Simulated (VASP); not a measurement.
# Ru2Rh (I4/mcm) in VASP: further runs

Runs on Ru2Rh. Level: PBEsol. Tasks: single point, relaxation of cell and atoms.

Program: VASP 6.6.1. These are calculated values, not measurements. Logs are shortened: lines on timing, memory, paths and dates and some standing lists are left out, and cuts for length are marked.

## 1. The cell of the first run

Symmetry: I4/mcm, No. 140, tetragonal system. Conventional cell: a = 5.889 Å, b = 5.889 Å, c = 4.981 Å, α = 90.00°, β = 90.00°, γ = 90.00°. Within 3.3 Å of Rh (site symmetry 422) lie 2 Rh at 2.49 Å and 8 Ru at 2.61 Å. Ru (site symmetry m2m) has 5 Ru at 2.26 to 2.96 Å and 4 Rh at 2.61 Å within 3.0 Å.

## 2. Single point, PBEsol

File INCAR:

```
PREC = Accurate ; ENCUT = 520
EDIFF = 1E-6 ; ISMEAR = -1
SIGMA = 0.1 ; LREAL = F
LASPH = T ; NELM = 100
ALGO = Normal ; ISIF = 2
LWAVE = F ; LCHARG = T
GGA = PS ; LELF = T
LVHAR = T ; NBANDS = 52
```

File KPOINTS:

```
Automatic mesh
0
Gamma
  7 7 7
```

File POSCAR:

```
Ru2Rh
1.0
   -2.9444793952      2.9444793952      2.4902642097
    2.9444793952     -2.9444793952      2.4902642097
    2.9444793952      2.9444793952     -2.4902642097
Rh Ru
2 4
Direct
    0.2500000000      0.2500000000      0.0000000000
    0.7500000000      0.7500000000      0.0000000000
    0.6359666893      0.1359666893      0.7719333785
    0.1359666893      0.3640333107      0.5000000000
    0.3640333107      0.8640333107      0.2280666215
    0.8640333107      0.6359666893      0.5000000000
```

Potentials or basis: VASP PAW PBE potentials, release 64 (Rh_pv, Ru_pv).

Started as:

```
> cat potpaw_PBE.64/Rh_pv/POTCAR potpaw_PBE.64/Ru_pv/POTCAR > POTCAR
> mpirun -np 1 vasp_std > vasp.out
```

OUTCAR:

```text
PREC = Accurate
   ENCUT = 520
   EDIFF = 1E-6
   ISMEAR = -1
   LREAL = F
   LASPH = T
   NELM = 100
   ISIF = 2
   GGA = PS

 ion  position               nearest neighbor table
   1  0.250  0.250  0.000-   2 2.49   2 2.49   4 2.61   4 2.61   6 2.61   6 2.61   3 2.61   5 2.61
                             3 2.61   5 2.61
   2  0.750  0.750  0.000-   1 2.49   1 2.49   6 2.61   6 2.61   4 2.61   4 2.61   5 2.61   3 2.61
                             5 2.61   3 2.61
   3  0.636  0.136  0.772-   5 2.26   2 2.61   1 2.61   2 2.61   1 2.61   6 2.96   4 2.96   4 2.96
                             6 2.96   5 3.13   5 3.13   6 3.24   4 3.24   4 3.24   6 3.24
   4  0.136  0.364  0.500-   6 2.26   1 2.61   2 2.61   1 2.61   2 2.61   5 2.96   3 2.96   3 2.96
                             5 2.96   6 3.13   6 3.13   3 3.24   5 3.24   3 3.24   5 3.24
   5  0.364  0.864  0.228-   3 2.26   1 2.61   2 2.61   1 2.61   2 2.61   4 2.96   6 2.96   6 2.96
                             4 2.96   3 3.13   3 3.13   6 3.24   4 3.24   6 3.24   4 3.24
   6  0.864  0.636  0.500-   4 2.26   2 2.61   1 2.61   2 2.61   1 2.61   3 2.96   5 2.96   3 2.96
                             5 2.96   4 3.13   4 3.13   3 3.24   5 3.24   5 3.24   3 3.24

  LATTYP: Found a body centered tetragonal cell.
 ALAT       =     5.8889587904
 C/A-ratio  =     0.8457400700

  Lattice vectors:

 A1 = (  -2.9444793952,   2.9444793952,   2.4902642097)
 A2 = (   2.9444793952,  -2.9444793952,   2.4902642097)
 A3 = (   2.9444793952,   2.9444793952,  -2.4902642097)

Analysis of symmetry for initial positions (statically):
=====================================================================
 Subroutine PRICEL returns:
 Original cell was already a primitive cell.

 Routine SETGRP: Setting up the symmetry group for a
 body centered tetragonal supercell.

 Subroutine GETGRP returns: Found 16 space group operations
 (whereof  8 operations were pure point group operations)
 out of a pool of 16 trial point group operations.

The static configuration has the point symmetry C_4h.
 The point group associated with its full space group is D_4h.

Analysis of symmetry for dynamics (positions and initial velocities):
=====================================================================
 Subroutine PRICEL returns:
 Original cell was already a primitive cell.

 Routine SETGRP: Setting up the symmetry group for a
 body centered tetragonal supercell.

 Subroutine GETGRP returns: Found 16 space group operations
 (whereof  8 operations were pure point group operations)
 out of a pool of 16 trial point group operations.

The dynamic configuration has the point symmetry C_4h.
 The point group associated with its full space group is D_4h.

 Subroutine INISYM returns: Found 16 space group operations
 (whereof  8 operations are pure point group operations),
 and found     1 'primitive' translations

----------------------------------------------------------------------------------------

                                     Primitive cell

  volume of cell :      86.3620

  direct lattice vectors                    reciprocal lattice vectors
    -2.944479395  2.944479395  2.490264210     0.000000000  0.169809305  0.200781908
     2.944479395 -2.944479395  2.490264210     0.169809305  0.000000000  0.200781908
     2.944479395  2.944479395 -2.490264210     0.169809305  0.169809305  0.000000000

  length of vectors
     4.851941225  4.851941225  4.851941225     0.262961166  0.262961166  0.240146622

  position of ions in fractional coordinates (direct lattice)
     0.250000000  0.250000000  0.000000000
     0.750000000  0.750000000  0.000000000
     0.635966689  0.135966689  0.771933379
     0.135966689  0.364033311  0.500000000
     0.364033311  0.864033311  0.228066621
     0.864033311  0.635966689  0.500000000

  ion indices of the primitive-cell ions
   primitive index   ion index
                 1           1
                 2           2
                 3           3
                 4           4
                 5           5
                 6           6

----------------------------------------------------------------------------------------

 KPOINTS: Automatic mesh

Automatic generation of k-mesh.
 Grid dimensions read from file:
 generate k-points for:    7    7    7

 Generating k-lattice:

  Cartesian coordinates                     Fractional coordinates (reciprocal lattice)
     0.000000000  0.024258472  0.028683130     0.142857143  0.000000000 -0.000000000
     0.024258472  0.000000000  0.028683130     0.000000000  0.142857143 -0.000000000
     0.024258472  0.024258472  0.000000000     0.000000000  0.000000000  0.142857143

  Length of vectors
     0.037565881  0.037565881  0.034306660

  Shift w.r.t. Gamma in fractional coordinates (k-lattice)
     0.000000000  0.000000000  0.000000000

 Subroutine IBZKPT returns following result:
 ===========================================

 Found     40 irreducible k-points:

 Following reciprocal coordinates:
            Coordinates               Weight
  0.000000  0.000000  0.000000      1.000000
  0.142857 -0.000000  0.000000      8.000000
  0.285714  0.000000  0.000000      8.000000
  0.428571  0.000000 -0.000000      8.000000
  0.142857  0.142857  0.000000      8.000000
  0.285714  0.142857 -0.000000     16.000000
[... 16 lines left out ...]
 -0.142857  0.285714  0.142857      8.000000
 -0.428571  0.428571  0.142857      8.000000
 [... further k-points ...]
   k-points           NKPTS =     40   k-points in BZ     NKDIM =     40   number of bands    NBANDS=     52
   number of dos      NEDOS =    301   number of ions     NIONS =      6
   total plane-waves  NPLWV =  46656
   dimension x,y,z NGX =    36 NGY =   36 NGZ =   36
   dimension x,y,z NGXF=    72 NGYF=   72 NGZF=   72
   ions per type =               2   4
   NGX,Y,Z   is equivalent  to a cutoff of  12.33, 12.33, 12.33 a.u.
   NGXF,Y,Z  is equivalent  to a cutoff of  24.67, 24.67, 24.67 a.u.
 SYSTEM =  unknown system
   PREC   = accura    normal or accurate (medium, high low for compatibility)
   ISTART =      0    job   : 0-new  1-cont  2-samecut
   ICHARG =      2    charge: 1-file 2-atom 10-const
   ISPIN  =      1    spin polarized calculation?
   LNONCOLLINEAR =      F non collinear calculations
   LSORBIT =      F    spin-orbit coupling
   LASPH  =      T    aspherical Exc in radial PAW
   ENCUT  =  520.0 eV  38.22 Ry    6.18 a.u.   9.02  9.02  9.02*2*pi/ulx,y,z
   NELM   =    100;   NELMIN=  2; NELMDL= -5     # of ELM steps
   EDIFF  = 0.1E-05   stopping-criterion for ELM
   LREAL  =      F    real-space projection
   EDIFFG = 0.1E-04   stopping-criterion for IOM
   NSW    =      0    number of steps for IOM
   IBRION =     -1    ionic relax: 0-MD 1-quasi-New 2-CG
   NFREE  =      0    steps in history (QN), initial steepest desc. (CG)
   ISIF   =      2    stress and relaxation
   ISYM   =      2    0-nonsym 1-usesym 2-fastsym
   POTIM  = 0.5000    time-step for ionic-motion
   TEBEG  =    0.0;   TEEND  =   0.0 temperature during run
   PSTRESS=    0.0 pullay stress
   NELECT =      86.0000    total number of electrons
   NUPDOWN=      -1.0000    fix difference up-down
   EMIN   =  10.00;   EMAX   =-10.00  energy-range for DOS
   EFERMI =   0.00;   METHOD = LEGACY
   ISMEAR =    -1;   SIGMA  =   0.10  broadening in eV -4-tet -1-fermi 0-gaus
   EFERMI_NEDOS =   21; number of points for ismear=-14 and -15
   IALGO  =     38    algorithm
   IMIX   =      4    mixing-type and parameters
     AMIX     =   0.40;   BMIX     =  1.00
     AMIX_MAG =   1.60;   BMIX_MAG =  1.00
  volume/ion in A,a.u.               =      14.39        97.13
  Fermi-wavevector in a.u.,A,eV,Ry     =   1.634808  3.089340 36.362905  2.672598
  Thomas-Fermi vector in A             =   2.726386
   LORBIT       =      0    0 simple, 1 ext, 2 COOP (PROOUT), +10 PAW based schemes
   GGA     = PS    functional components
   LHFCALC =     F    Hartree Fock is set to
   AEXX    =    0.0000 exact exchange contribution
   IVDW    =     0    specifies the selected vdW correction
   LEPSILON=     F    determine dielectric tensor
   LRPA    =     F    only Hartree local field effects (RPA)
 non-spin polarized calculation
  energy-cutoff  :      520.00
  volume of cell :       86.36
 maximum number of plane-waves:      2354
   NGX = 17   NGY = 17   NGZ = 17

 number of electron      86.0000006 magnetization

 Free energy of the ion-electron system (eV)
  ---------------------------------------------------
  ext. energy  EPLUGINS =         0.00000000
  ---------------------------------------------------
  free energy    TOTEN  =       -54.14873870 eV

  energy without entropy =      -53.86003361  energy(sigma->0) =      -54.00438616

 E-fermi :  11.7044     XC(G=0): -13.8577

 val. band max:       11.6903489927   @ k =  -0.4286   0.4286   0.4286
 cond. band min:      11.7260578747   @ k =   0.4286   0.0000  -0.0000
 fundamental gap:      0.0357088819
 Fermi energy:        11.7044157022

 k-point     1 :       0.0000    0.0000    0.0000
  band No.  band energies     occupation
      1     -35.7821      2.00000
      2     -35.3018      2.00000
      3     -35.3018      2.00000
      4     -35.1952      2.00000
      5     -35.1952      2.00000
      6     -34.9393      2.00000
[... 44 lines left out ...]
     51      17.4690      0.00000
     52      17.4690      0.00000

 k-point     2 :       0.1429   -0.0000    0.0000
  band No.  band energies     occupation
      1     -35.7411      2.00000
      2     -35.2958      2.00000
      3     -35.2957      2.00000
      4     -35.1993      2.00000
      5     -35.1992      2.00000
      6     -34.9817      2.00000
[... 44 lines left out ...]
     51      16.6486      0.00000
     52      16.9572      0.00000

 k-point     3 :       0.2857    0.0000    0.0000
  band No.  band energies     occupation
      1     -35.6259      2.00000
      2     -35.2790      2.00000
      3     -35.2788      2.00000
      4     -35.2115      2.00000
      5     -35.2114      2.00000
      6     -35.1001      2.00000
[... 44 lines left out ...]
     51      15.4206      0.00000
     52      15.6768      0.00000
[... 1046 lines left out ...]
 k-point    23 :      -0.1429    0.2857    0.1429
  band No.  band energies     occupation
      1     -35.7352      2.00000
      2     -35.2920      2.00000
      3     -35.2918      2.00000
      4     -35.1961      2.00000
      5     -35.1958      2.00000
      6     -34.9810      2.00000
[... 44 lines left out ...]
     51      14.9187      0.00000
     52      15.2145      0.00000

 k-point    24 :      -0.4286    0.4286    0.1429
  band No.  band energies     occupation
      1     -35.7716      2.00000
      2     -35.3047      2.00000
      3     -35.2856      2.00000
      4     -35.1958      2.00000
      5     -35.1817      2.00000
      6     -34.9373      2.00000
[... 44 lines left out ...]
     51      15.2616      0.00000
     52      15.3255      0.00000

 [... further k-points ...]

------------------------ aborting loop because EDIFF is reached ----------------------------------------

  FORCE on cell =-STRESS in cart. coord.  units (eV):
  Direction    XX          YY          ZZ          XY          YZ          ZX
  --------------------------------------------------------------------------------------
  -------------------------------------------------------------------------------------
  Total        0.1436604      0.1436604     -0.0943002      0.0000000      0.0000000      0.0000000
  in kB        2.6651725      2.6651725     -1.7494475      0.0000000      0.0000000      0.0000000
  external PRESSURE =       1.1936325 kB  Pullay stress =       0.0000000 kB

 VOLUME and BASIS-vectors are now :
 -----------------------------------------------------------------------------
  energy-cutoff  :      520.00
  volume of cell :       86.36
      direct lattice vectors                 reciprocal lattice vectors
    -2.944479395  2.944479395  2.490264210     0.000000000  0.169809305  0.200781908
     2.944479395 -2.944479395  2.490264210     0.169809305  0.000000000  0.200781908
     2.944479395  2.944479395 -2.490264210     0.169809305  0.169809305  0.000000000

 POSITION                                       TOTAL-FORCE (eV/Angst)
 -----------------------------------------------------------------------------------
      0.00000      0.00000      1.24513        -0.000000     -0.000000     -0.000000
      0.00000      0.00000      3.73540         0.000000     -0.000000     -0.000000
      0.80070      3.74518      0.00000         0.082482      0.082482     -0.000000
      2.14378      0.80070      0.00000        -0.082482      0.082482     -0.000000
      2.14378     -0.80070      2.49026        -0.082482     -0.082482      0.000000
      0.80070      2.14378      2.49026         0.082482     -0.082482     -0.000000
 -----------------------------------------------------------------------------------
    total drift:                                0.000000      0.000000     -0.000000

  FREE ENERGIE OF THE ION-ELECTRON SYSTEM (eV)
  ---------------------------------------------------
  free  energy   TOTEN  =       -54.1487387017 eV

  energy  without entropy=      -53.8600336100  energy(sigma->0) =      -54.00438616
```

It took 2.4 min on 1 thread of Intel Xeon Platinum 8259CL at 2.50GHz (Skylake/Cascade Lake), shared host; peak memory 0.28 GiB.

Results:

- Free energy: -54.1487 eV
- Pressure: 0.1 GPa
- Largest force: 0.117 eV/Å
- Band gap on the k mesh: zero (bands 43 and 44 overlap by 0.35 eV)

Forces on the atoms (eV/Å):
```
Rh   0.000  0.000  0.000
Rh   0.000  0.000  0.000
Ru   0.082  0.082  0.000
Ru  -0.082  0.082  0.000
Ru  -0.082 -0.082  0.000
Ru   0.082 -0.082  0.000
```

Stress tensor (GPa, compression positive):
```
 0.27  0.00  0.00
 0.00  0.27  0.00
 0.00  0.00 -0.17
```

Levels at points of the mesh, in eV from the Fermi level:
```tsv
k point	band 41	band 42	band 43	band 44	band 45	band 46
(0.00, 0.00, 0.00)	-1.14	-1.13	-0.71	-0.14	-0.14	0.28
```

Caveat: the PAW data sets were made with another functional, which shifts forces and pressure a little.

(Continued in part 2 of 2.)

The gap in the log of VASP goes by the Fermi energy; the results here count the filled bands.